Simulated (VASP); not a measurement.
Crystal: Ga3Sb.

```
Ga Sb
1.0
    -2.15880    2.15880    4.76048
     2.15880   -2.15880    4.76048
     2.15880    2.15880   -4.76048
Ga Sb
3 1
Cartesian
  0.0000 2.1588 2.3802
  2.1588 0.0000 2.3802
  0.0000 0.0000 4.7605
  0.0000 0.0000 0.0000
```

Base run:

| Quantity | Value |
| --- | --- |
| Program | VASP 6.6.1 |
| Functional | PBEsol |
| Potentials or basis | VASP PAW PBE potentials, release 64 (Ga_d, Sb) |
| Cutoff | 520 eV |
| k mesh | 6 × 6 × 6 |
| Occupations | gaussian, width 0.1 eV |
| Spin | no spin polarisation |

Its results: pressure -3.2 GPa.

Task: After a change of settings the same cell gave: pressure 24.9 GPa. Which change was it?
A. k mesh from 6 × 6 × 6 to 1 × 1 × 1
B. k mesh from 6 × 6 × 6 to 8 × 8 × 8; further incar settings from ALGO = Normal; EDIFF = 1e-06; NBANDS = 30 to ALGO = Fast; EDIFF = 1e-06; NBANDS = 30
C. k mesh from 6 × 6 × 6 to 22 × 22 × 22; further incar settings from ALGO = Normal; EDIFF = 1e-06; NBANDS = 30 to ALGO = Fast; EDIFF = 1e-06; NBANDS = 30
D. k mesh from 6 × 6 × 6, through Γ to 8 × 8 × 8, shifted; further incar settings from ALGO = Normal; EDIFF = 1e-06; NBANDS = 30 to ALGO = Fast; EDIFF = 1e-07; NBANDS = 30

Result: A.

Caveats: some runs use coarse meshes; the PAW data sets were made with another functional, which shifts forces and pressure a little; the cell stands under tension (at least some runs).

Timing: 10 timed runs behind this (PBEsol single point; inputs of 4 atoms) took 36 s to 23 min of wall time each (median 6.7 min), on 1 to 4 MPI ranks of Intel Xeon Platinum 8259CL (Skylake/Cascade Lake) or virtual AMD Turin. Launch command of the longest: `mpirun -np 4 vasp_std > vasp.out`. The hosts were shared with other jobs, which can slow a run.
